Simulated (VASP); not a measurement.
# AsS3 (P4/mmm) in VASP: single point with PBE

Aim: the single point of AsS3 with PBE.

All numbers are computed with VASP 6.6.1; they aren't measurements. Logs are shortened: lines on timing, memory, paths and dates and some standing lists are left out, and cuts for length are marked.

### 1 The cell of the first run

Symmetry: P4/mmm, No. 123, tetragonal system. The conventional cell has a = 4.548 Å, b = 4.548 Å, c = 3.225 Å, α = 90.00°, β = 90.00°, γ = 90.00°. Within 3.7 Å of As (site symmetry 4/mmm) lie 12 S at 2.79 to 3.22 Å and 2 As at 3.22 Å. S (site symmetry mmm) has 4 As at 2.79 Å and 10 S at 2.79 to 3.22 Å within 3.7 Å. S (site symmetry 4/mmm) has 10 S at 2.79 to 3.22 Å and 4 As at 3.22 Å within 3.7 Å.

### 2 Single point, PBE

INCAR reads:

```
SYSTEM = AsS3
PREC = Accurate
ENCUT = 500
EDIFF = 1E-6
ISMEAR = 0
SIGMA = 0.1
LREAL = .False.
LASPH = .True.
NELM = 120
ALGO = Normal
ISIF = 2
LWAVE = .False.
LCHARG = .False.
GGA = PE
NBANDS = 20
GGA_COMPAT = .False.
```

KPOINTS reads:

```
Automatic mesh
0
Gamma
  4 4 6
  0 0 0
```

POSCAR reads:

```
AsS3
1.0
    4.5484949067      0.0000000000      0.0000000000
    0.0000000000      4.5484949067      0.0000000000
    0.0000000000      0.0000000000      3.2246246472
As S
1 3
Direct
    0.0000000000      0.0000000000      0.0000000000
    0.0000000000      0.5000000000      0.5000000000
    0.5000000000      0.0000000000      0.5000000000
    0.5000000000      0.5000000000      0.0000000000
```

Potentials or basis: VASP PAW PBE potentials, release 64 (As, S).

Command:

```
$ cat potpaw_PBE.64/As/POTCAR potpaw_PBE.64/S/POTCAR > POTCAR
$ mpirun -np 1 vasp_std > vasp.out
```

OUTCAR:

```text
SYSTEM = AsS3
   PREC = Accurate
   ENCUT = 500
   EDIFF = 1E-6
   ISMEAR = 0
   LREAL = .False.
   LASPH = .True.
   NELM = 120
   ISIF = 2
   GGA = PE

 ion  position               nearest neighbor table
   1  0.000  0.000  0.000-   2 2.79   3 2.79   2 2.79   3 2.79   2 2.79   2 2.79   3 2.79   3 2.79

   2  0.000  0.500  0.500-   1 2.79   4 2.79   1 2.79   4 2.79   1 2.79   1 2.79   4 2.79   4 2.79

   3  0.500  0.000  0.500-   1 2.79   4 2.79   1 2.79   4 2.79   4 2.79   4 2.79   1 2.79   1 2.79

   4  0.500  0.500  0.000-   2 2.79   3 2.79   2 2.79   3 2.79   3 2.79   3 2.79   2 2.79   2 2.79

  LATTYP: Found a simple tetragonal cell.
 ALAT       =     4.5484949067
 C/A-ratio  =     0.7089432248

  Lattice vectors:

 A1 = (   4.5484949067,   0.0000000000,   0.0000000000)
 A2 = (   0.0000000000,   4.5484949067,   0.0000000000)
 A3 = (   0.0000000000,   0.0000000000,   3.2246246472)

Analysis of symmetry for initial positions (statically):
=====================================================================
 Subroutine PRICEL returns:
 Original cell was already a primitive cell.

 Routine SETGRP: Setting up the symmetry group for a
 simple tetragonal supercell.

 Subroutine GETGRP returns: Found 16 space group operations
 (whereof 16 operations were pure point group operations)
 out of a pool of 16 trial point group operations.

The static configuration has the point symmetry D_4h.

Analysis of symmetry for dynamics (positions and initial velocities):
=====================================================================
 Subroutine PRICEL returns:
 Original cell was already a primitive cell.

 Routine SETGRP: Setting up the symmetry group for a
 simple tetragonal supercell.

 Subroutine GETGRP returns: Found 16 space group operations
 (whereof 16 operations were pure point group operations)
 out of a pool of 16 trial point group operations.

The dynamic configuration has the point symmetry D_4h.

 Subroutine INISYM returns: Found 16 space group operations
 (whereof 16 operations are pure point group operations),
 and found     1 'primitive' translations

----------------------------------------------------------------------------------------

                                     Primitive cell

  volume of cell :      66.7136

  direct lattice vectors                    reciprocal lattice vectors
     4.548494907  0.000000000  0.000000000     0.219852945  0.000000000  0.000000000
     0.000000000  4.548494907  0.000000000     0.000000000  0.219852945  0.000000000
     0.000000000  0.000000000  3.224624647     0.000000000  0.000000000  0.310113613

  length of vectors
     4.548494907  4.548494907  3.224624647     0.219852945  0.219852945  0.310113613

  position of ions in fractional coordinates (direct lattice)
     0.000000000  0.000000000  0.000000000
     0.000000000  0.500000000  0.500000000
     0.500000000  0.000000000  0.500000000
     0.500000000  0.500000000  0.000000000

  ion indices of the primitive-cell ions
   primitive index   ion index
                 1           1
                 2           2
                 3           3
                 4           4

----------------------------------------------------------------------------------------

 KPOINTS: Automatic mesh

Automatic generation of k-mesh.
 Grid dimensions read from file:
 generate k-points for:    4    4    6

 Generating k-lattice:

  Cartesian coordinates                     Fractional coordinates (reciprocal lattice)
     0.054963236  0.000000000  0.000000000     0.250000000  0.000000000  0.000000000
     0.000000000  0.054963236  0.000000000     0.000000000  0.250000000  0.000000000
     0.000000000  0.000000000  0.051685602     0.000000000  0.000000000  0.166666667

  Length of vectors
     0.054963236  0.054963236  0.051685602

  Shift w.r.t. Gamma in fractional coordinates (k-lattice)
     0.000000000  0.000000000  0.000000000

 Subroutine IBZKPT returns following result:
 ===========================================

 Found     24 irreducible k-points:

 Following reciprocal coordinates:
            Coordinates               Weight
  0.000000  0.000000  0.000000      1.000000
  0.250000  0.000000  0.000000      4.000000
  0.500000  0.000000  0.000000      2.000000
  0.250000  0.250000  0.000000      4.000000
  0.500000  0.250000  0.000000      4.000000
  0.500000  0.500000  0.000000      1.000000
[... 16 lines left out ...]
  0.500000  0.250000  0.500000      4.000000
  0.500000  0.500000  0.500000      1.000000
   k-points           NKPTS =     24   k-points in BZ     NKDIM =     24   number of bands    NBANDS=     20
   number of dos      NEDOS =    301   number of ions     NIONS =      4
   total plane-waves  NPLWV =  31104
   dimension x,y,z NGX =    36 NGY =   36 NGZ =   24
   dimension x,y,z NGXF=    72 NGYF=   72 NGZF=   48
   ions per type =               1   3
   NGX,Y,Z   is equivalent  to a cutoff of  13.16, 13.16, 12.37 a.u.
   NGXF,Y,Z  is equivalent  to a cutoff of  26.32, 26.32, 24.75 a.u.
 SYSTEM =  AsS3
   PREC   = accura    normal or accurate (medium, high low for compatibility)
   ISTART =      0    job   : 0-new  1-cont  2-samecut
   ICHARG =      2    charge: 1-file 2-atom 10-const
   ISPIN  =      1    spin polarized calculation?
   LNONCOLLINEAR =      F non collinear calculations
   LSORBIT =      F    spin-orbit coupling
   LASPH  =      T    aspherical Exc in radial PAW
   ENCUT  =  500.0 eV  36.75 Ry    6.06 a.u.   8.29  8.29  5.88*2*pi/ulx,y,z
   NELM   =    120;   NELMIN=  2; NELMDL= -5     # of ELM steps
   EDIFF  = 0.1E-05   stopping-criterion for ELM
   LREAL  =      F    real-space projection
   EDIFFG = 0.1E-04   stopping-criterion for IOM
   NSW    =      0    number of steps for IOM
   IBRION =     -1    ionic relax: 0-MD 1-quasi-New 2-CG
   NFREE  =      0    steps in history (QN), initial steepest desc. (CG)
   ISIF   =      2    stress and relaxation
   ISYM   =      2    0-nonsym 1-usesym 2-fastsym
   POTIM  = 0.5000    time-step for ionic-motion
   TEBEG  =    0.0;   TEEND  =   0.0 temperature during run
   PSTRESS=    0.0 pullay stress
   NELECT =      23.0000    total number of electrons
   NUPDOWN=      -1.0000    fix difference up-down
   EMIN   =  10.00;   EMAX   =-10.00  energy-range for DOS
   EFERMI =   0.00;   METHOD = LEGACY
   ISMEAR =     0;   SIGMA  =   0.10  broadening in eV -4-tet -1-fermi 0-gaus
   EFERMI_NEDOS =   21; number of points for ismear=-14 and -15
   IALGO  =     38    algorithm
   IMIX   =      4    mixing-type and parameters
     AMIX     =   0.40;   BMIX     =  1.00
     AMIX_MAG =   1.60;   BMIX_MAG =  1.00
  volume/ion in A,a.u.               =      16.68       112.55
  Fermi-wavevector in a.u.,A,eV,Ry     =   1.147923  2.169259 17.928752  1.317726
  Thomas-Fermi vector in A             =   2.284600
   LORBIT       =      0    0 simple, 1 ext, 2 COOP (PROOUT), +10 PAW based schemes
   GGA     = PE    functional components
   LHFCALC =     F    Hartree Fock is set to
   AEXX    =    0.0000 exact exchange contribution
   IVDW    =     0    specifies the selected vdW correction
   LEPSILON=     F    determine dielectric tensor
   LRPA    =     F    only Hartree local field effects (RPA)
 non-spin polarized calculation
 Gauss-broadening in eV      SIGMA  =   0.10
  energy-cutoff  :      500.00
  volume of cell :       66.71
 maximum number of plane-waves:      1710
 NGX is ok and might be reduce to    36

 number of electron      22.9999996 magnetization

 Free energy of the ion-electron system (eV)
  ---------------------------------------------------
  ext. energy  EPLUGINS =         0.00000000
  ---------------------------------------------------
  free energy    TOTEN  =       -13.77015612 eV

  energy without entropy =      -13.75086791  energy(sigma->0) =      -13.76051201

 E-fermi :   7.3561     XC(G=0): -11.0218

 val. band max:        7.3383757530   @ k =   0.5000   0.2500   0.5000
 cond. band min:       7.4051046302   @ k =   0.5000   0.0000   0.3333
 fundamental gap:      0.0667288772
 Fermi energy:         7.3561275769

 k-point     1 :       0.0000    0.0000    0.0000
  band No.  band energies     occupation
      1      -9.1450      2.00000
      2      -5.1235      2.00000
      3      -4.4544      2.00000
      4      -1.1045      2.00000
      5       0.1354      2.00000
      6       0.1354      2.00000
[... 12 lines left out ...]
     19      14.6007      0.00000
     20      15.1004      0.00000

 k-point     2 :       0.2500    0.0000    0.0000
  band No.  band energies     occupation
      1      -8.7662      2.00000
      2      -6.0077      2.00000
      3      -4.4519      2.00000
      4      -1.9017      2.00000
      5       0.5070      2.00000
      6       2.0269      2.00000
[... 12 lines left out ...]
     19      15.2414      0.00000
     20      15.9752      0.00000

 k-point     3 :       0.5000    0.0000    0.0000
  band No.  band energies     occupation
      1      -7.8286      2.00000
      2      -7.4561      2.00000
      3      -4.0363      2.00000
      4      -2.7079      2.00000
      5       1.5024      2.00000
      6       1.6483      2.00000
[... 12 lines left out ...]
     19      16.4814      0.00000
     20      16.9011      0.00000

 k-point     4 :       0.2500    0.2500    0.0000
  band No.  band energies     occupation
      1      -8.3919      2.00000
      2      -5.8977      2.00000
      3      -5.3440      2.00000
      4      -2.8849      2.00000
      5       2.1883      2.00000
      6       2.3934      2.00000
[... 429 lines left out ...]
 k-point    23 :       0.5000    0.2500    0.5000
  band No.  band energies     occupation
      1      -5.3635      2.00000
      2      -5.2970      2.00000
      3      -5.2678      2.00000
      4      -3.4355      2.00000
      5       0.8539      2.00000
      6       0.9057      2.00000
[... 12 lines left out ...]
     19      15.7570      0.00000
     20      16.3207      0.00000

 k-point    24 :       0.5000    0.5000    0.5000
  band No.  band energies     occupation
      1      -5.2276      2.00000
      2      -5.1388      2.00000
      3      -5.1388      2.00000
      4      -3.1074      2.00000
      5       0.0449      2.00000
      6       0.1315      2.00000
[... 12 lines left out ...]
     19      14.7187      0.00000
     20      15.4631      0.00000

------------------------ aborting loop because EDIFF is reached ----------------------------------------

  FORCE on cell =-STRESS in cart. coord.  units (eV):
  Direction    XX          YY          ZZ          XY          YZ          ZX
  --------------------------------------------------------------------------------------
  -------------------------------------------------------------------------------------
  Total       -0.0244076     -0.0244076     -0.1593697      0.0000000      0.0000000      0.0000000
  in kB       -0.5861673     -0.5861673     -3.8273803      0.0000000      0.0000000      0.0000000
  external PRESSURE =      -1.6665716 kB  Pullay stress =       0.0000000 kB

 VOLUME and BASIS-vectors are now :
 -----------------------------------------------------------------------------
  energy-cutoff  :      500.00
  volume of cell :       66.71
      direct lattice vectors                 reciprocal lattice vectors
     4.548494907  0.000000000  0.000000000     0.219852945  0.000000000  0.000000000
     0.000000000  4.548494907  0.000000000     0.000000000  0.219852945  0.000000000
     0.000000000  0.000000000  3.224624647     0.000000000  0.000000000  0.310113613

 POSITION                                       TOTAL-FORCE (eV/Angst)
 -----------------------------------------------------------------------------------
      0.00000      0.00000      0.00000         0.000000      0.000000      0.000000
      0.00000      2.27425      1.61231         0.000000      0.000000      0.000000
      2.27425      0.00000      1.61231         0.000000      0.000000      0.000000
      2.27425      2.27425      0.00000         0.000000      0.000000      0.000000
 -----------------------------------------------------------------------------------
    total drift:                               -0.000000      0.000000      0.000000

  FREE ENERGIE OF THE ION-ELECTRON SYSTEM (eV)
  ---------------------------------------------------
  free  energy   TOTEN  =       -13.7701561166 eV

  energy  without entropy=      -13.7508679113  energy(sigma->0) =      -13.76051201
```

Wall time 17 s (1 thread of Intel Xeon 8481C, shared host); peak memory 0.18 GiB.

Results:

```
Free energy            : -13.7702 eV
Pressure               : -0.2 GPa
Band gap on the k mesh : zero (an odd number of electrons rules out a gap without spin polarisation)
```

Stress tensor (GPa, compression positive):
```
-0.06  0.00  0.00
 0.00 -0.06  0.00
 0.00  0.00 -0.38
```

Levels at points of the mesh, in eV from the Fermi level:
```tsv
k point	band 7	band 8	band 9	band 10	band 11	band 12	band 13	band 14	band 15	band 16
(0.00, 0.00, 0.00)	-3.41	-3.35	-3.35	-0.29	0.66	2.14	2.14	3.88	3.90	4.27
(0.50, 0.00, 0.00)	-2.33	-2.08	-1.92	-1.79	-0.94	0.14	0.88	2.25	2.78	4.04
(0.50, 0.50, 0.00)	-2.01	-1.15	-1.08	-1.07	-1.07	-1.07	-0.93	0.40	0.40	1.04
(0.00, 0.00, 0.50)	-4.24	-3.92	-3.92	-3.89	-1.56	-1.55	-1.04	-1.04	0.11	0.11
(0.50, 0.00, 0.50)	-5.14	-4.77	-3.13	-3.04	-2.87	-1.70	0.90	1.01	1.87	2.89
(0.50, 0.50, 0.50)	-7.22	-7.15	-0.43	-0.12	0.52	0.52	1.89	3.34	3.34	3.46
```

Caveat: an odd number of electrons without spin polarisation forces a metal; a magnetic or distorted state may lie lower.

The gap in the log of VASP goes by the Fermi energy; the results here count the filled bands.